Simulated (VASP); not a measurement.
A run of VASP 6.6.1:

File POSCAR:

```
Si
1.0
    3.8321295590      0.0000000000      0.0000000000
   -1.9160647795      3.3187215487      0.0000000000
    0.0000000000      0.0000000000      6.3412168605
Si
4
Direct
    0.3333333333      0.6666666667      0.0005609409
    0.6666666667      0.3333333333      0.5005609409
    0.3333333333      0.6666666667      0.3744390591
    0.6666666667      0.3333333333      0.8744390591
```

File INCAR.step1:

```
SYSTEM = Si
  ALGO = Normal
  EDIFF = 1E-4
  ENCUT = 520
  GGA = PE
  ISMEAR = 0
  LASPH = .TRUE.
  LCHARG = .FALSE.
  LREAL = .FALSE.
  LWAVE = .TRUE.
  NBANDS = 16
  NELM = 60
  PREC = Accurate
  SIGMA = 0.01
```

INCAR.step2

```
SYSTEM = Si
  ALGO = Normal
  EDIFF = 1E-6
  ENCUT = 520
  ISIF = 2
  ISMEAR = 0
  ISTART = 1
  LASPH = .TRUE.
  LCHARG = .FALSE.
  LMIXTAU = .TRUE.
  LREAL = .FALSE.
  LWAVE = .FALSE.
  METAGGA = R2SCAN
  NBANDS = 16
  NELM = 60
  PREC = Accurate
  SIGMA = 0.01
```

Contents of KPOINTS:

```
k-points
0
G
  6 6 4
  0 0 0
```

Potentials or basis: VASP PAW PBE potentials, release 64 (Si).

The run is started by

```bash
$ cat potpaw_PBE.64/Si/POTCAR > POTCAR
$ cp INCAR.step1 INCAR
$ mpirun -np 1 vasp_std > vasp.out
$ cp INCAR.step2 INCAR
$ mpirun -np 1 vasp_std > vasp.out
```

Hardware: 1 thread of Intel(R) Xeon(R) Platinum 8259CL CPU @ 2.50GHz (Skylake/Cascade Lake) (shared host).

Question: How long does it take, and how much memory?

Answer: Run time: 2.2 min on 1 thread of Intel(R) Xeon(R) Platinum 8259CL CPU @ 2.50GHz (Skylake/Cascade Lake), on a shared host, peak memory 0.2 GiB. Counts: k points 21.
